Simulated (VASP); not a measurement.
Write the native input for VASP 6.6.1 that does the following.

```yaml
Task: single point
Functional: PBE
Potentials_or_basis: VASP PAW PBE potentials, release 64 (Ca_sv, Os)
Cutoff: 520 eV
k_mesh: 6 × 4 × 4
Occupations: gaussian, width 0.1 eV
Spin: no spin polarisation
Dipole_correction: no
Further_INCAR_settings: ALGO = Normal; EDIFF = 1e-06; NBANDS = 26
```

The structure of CaOs lies in POSCAR:

```
CaOs
1.0
    2.8727552690      0.0000000000      0.0000000000
    0.0000000000      4.7843361853      0.0000000000
   -0.8674310415      0.0000000000      5.8557867982
Ca Os
2 2
Direct
    0.0000000000      0.0000000000      0.0000000000
    0.5000000000      0.0000000000      0.5000000000
    0.2277901211      0.5000000000      0.8077403647
    0.7722098789      0.5000000000      0.1922596353
```

The input as run:

INCAR

```
  PREC = Accurate
  ENCUT = 520
  EDIFF = 1E-6
  ISMEAR = 0
  SIGMA = 0.1
  LREAL = False
  LASPH = True
  NELM = 100
  ALGO = Normal
  ISIF = 2
  LWAVE = False
  LCHARG = True
  GGA = PE
  LELF = True
  LVHAR = True
  NBANDS = 26
```

KPOINTS

```
regular mesh
0
Gamma
  6 4 4
```

Potentials or basis: VASP PAW PBE potentials, release 64 (Ca_sv, Os).

Launch:

```sh
$ cat potpaw_PBE.64/Ca_sv/POTCAR potpaw_PBE.64/Os/POTCAR > POTCAR
$ mpirun -np 1 vasp_std > vasp.out
```

Results of the run:

```json
{
  "Pressure": "0.0 GPa",
  "Largest force": "0.165 eV/Å",
  "Band gap on the k mesh": "zero (bands 18 and 19 overlap by 0.85 eV)"
}
```

Caveat: the k points lie up to 0.37 Å⁻¹ apart, too coarse for converged energies and pressures of a metal; spin-orbit coupling is left out, which moves the levels of the heavy elements.

It took 41 s on 1 thread of Intel(R) Xeon(R) 6975P-C (Granite Rapids) (shared host), peak memory 0.23 GiB.
